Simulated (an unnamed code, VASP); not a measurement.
One calculation of MoAuS3, two programs

INCAR

```
SYSTEM = MoAuS3
ALGO = Normal
EDIFF = 1E-7
ENCUT = 520
GGA = PE
ISIF = 2
ISMEAR = 0
ISPIN = 2
LASPH = .TRUE.
LCHARG = .TRUE.
LELF = .TRUE.
LMAXMIX = 4
LORBIT = 11
LREAL = .FALSE.
LVHAR = .TRUE.
LWAVE = .FALSE.
MAGMOM = 1 0 0 0 0
NBANDS = 34
NELM = 150
PREC = Accurate
SIGMA = 0.1
```

File KPOINTS:

```
k-points
0
G
  4 4 4
  0 0 0
```

The input POSCAR:

```
MoAuS3
1.0
    5.1779345400      0.0000000000      0.0000000000
    0.0000000000      5.1779345400      0.0000000000
    0.0000000000      0.0000000000      5.1779345400
Mo S Au
1 3 1
Direct
    0.0000000000      0.0000000000      0.0000000000
    0.0000000000      0.5000000000      0.5000000000
    0.5000000000      0.0000000000      0.5000000000
    0.5000000000      0.5000000000      0.0000000000
    0.5000000000      0.5000000000      0.5000000000
```

Input for the unnamed code:

```yaml
crystal:
  lattice:
    - [5.17793454, 0.0, 0.0]
    - [0.0, 5.17793454, 0.0]
    - [0.0, 0.0, 5.17793454]
  atoms:
    - { symbol: Mo, position: [0.0, 0.0, 0.0], spin: 1.0 }
    - { symbol: S, position: [0.0, 0.5, 0.5] }
    - { symbol: S, position: [0.5, 0.0, 0.5] }
    - { symbol: S, position: [0.5, 0.5, 0.0] }
    - { symbol: Au, position: [0.5, 0.5, 0.5] }
basis:
  ecutwfc: 420
kpoints:
  mp_grid: { grid: [4, 4, 4] }
hamiltonian:
  xc: pbe
scf:
  occupations: { method: gaussian, width: 0.1 }
  lower_state_search: "off"
output:
  forces: true
  stress: true
  eigenvalues: true
  populations: true
magnetization:
  spin_polarized: true
```

Change from the starting cell: species swapped into the Ca3SbP type (Pm-3m, No. 221).

Alike in both runs: task single point; functional PBE; k mesh 4 × 4 × 4; occupations gaussian, width 0.1 eV; collinear spin.

|  | VASP | unnamed code |
| --- | --- | --- |
| version | VASP 6.6.1 | unnamed code |
| potentials or method | VASP PAW PBE potentials, release 64 (Mo_sv, S, Au) | scalar-relativistic, plane waves, PAW |
| plane-wave cutoff (eV) | 520 | 420 |
| valence electrons in the cell | 43 | 51 |

|  | VASP | unnamed code | unnamed code less VASP |
| --- | --- | --- | --- |
| gap on the k mesh at the Fermi level (eV) | none | none | - |
| pressure (GPa) | -9.7 | -9.7 | +0.07 |
| net moment per atom (μB) | 0.68 | 0.68 | 0.000 |
| size of the moment on the site where the two differ most (μB) | 3.68 | 4.02 | +0.342 |

Site moments also hang on the region over which each program counts them. A gap of «none» marks a metal or a gap that the smearing closes. With one functional, cell and mesh, what is left measures potentials, basis and numerics. VASP's potentials hold 43 valence electrons a cell and the unnamed code's 51, so a difference there can come from the potentials and not from the codes.

Neither program's run includes spin-orbit coupling.

Run times:

- unnamed code: 9.7 s of wall time on 1 thread of an Arm Neoverse V1, started by `dft run input.yaml --threads 1 --pin off --max-ram 2048MiB --backend cpu --events-out ev --progress --plain --runs-dir out`.

Each run was timed once on a shared host, so it is rough. A time includes anything else that the run computed. The unnamed code was a development build.
